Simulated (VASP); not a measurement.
Input of a VASP 6.6.1 run:

POSCAR

```
ScAl2
1.0
   -0.0394514353      3.7305314630      3.7455902361
    3.7689344287     -0.0506590213      3.7567978222
    3.7709858887      3.7437905091     -0.0527104813
Sc Al
2 4
Direct
    0.5227941618      0.4986130679      0.4881348473
    0.7298280312      0.7588573922      0.7540102219
    0.1031493139      0.1186973092      0.1398684433
    0.6292448432      0.1420895101      0.0902557737
    0.1282378531      0.5969920162      0.1350130824
    0.1444938371      0.1635542221      0.6380465752
```

The input INCAR.step1:

```
  ALGO = Normal
  EDIFF = 1E-4
  ENCUT = 520
  GGA = PE
  ISMEAR = 0
  LASPH = T
  LCHARG = F
  LREAL = F
  LWAVE = T
  NBANDS = 26
  NELM = 60
  PREC = Accurate
  SIGMA = 0.1
```

File INCAR.step2:

```
  ALGO = Normal
  EDIFF = 1E-6
  ENCUT = 520
  ISIF = 2
  ISMEAR = 0
  ISTART = 1
  LASPH = T
  LCHARG = T
  LELF = T
  LMIXTAU = T
  LREAL = F
  LVHAR = T
  LWAVE = F
  METAGGA = R2SCAN
  NBANDS = 26
  NELM = 60
  PREC = Accurate
  SIGMA = 0.1
```

The input KPOINTS:

```
k-points
0
Gamma
  2 2 2
```

Potentials or basis: VASP PAW PBE potentials, release 64 (Sc_sv, Al).

Run with:

```console
$ cat potpaw_PBE.64/Sc_sv/POTCAR potpaw_PBE.64/Al/POTCAR > POTCAR
$ cp INCAR.step1 INCAR
$ mpirun -np 1 vasp_std > vasp.out
$ cp INCAR.step2 INCAR
$ mpirun -np 1 vasp_std > vasp.out
```

Task: Estimate the band gap on the k mesh.

Result: Zero (band 17 reaches 7.37 eV, above the bottom of band 18 at 4.93 eV).

Task: Predict the largest force.

Result: 1.682 eV/Å.

Forces in eV/Å, atoms in the order of the input:
```
Sc   0.106 -0.083 -0.027
Sc  -0.011  0.237  0.076
Al   0.498  1.319  0.160
Al  -0.031  0.293 -0.656
Al   0.773 -1.106  1.004
Al  -1.335 -0.660 -0.556
```

Caveat: the k points lie up to 0.72 Å⁻¹ apart; the PAW data sets were made with another functional, which shifts forces and pressure a little.

Time and hardware: the r2SCAN single point behind this (6 atoms in its input) needed 2 min (wall time) on one MPI rank of AMD EPYC 7R43 (Zen 3). The host was shared with other jobs.
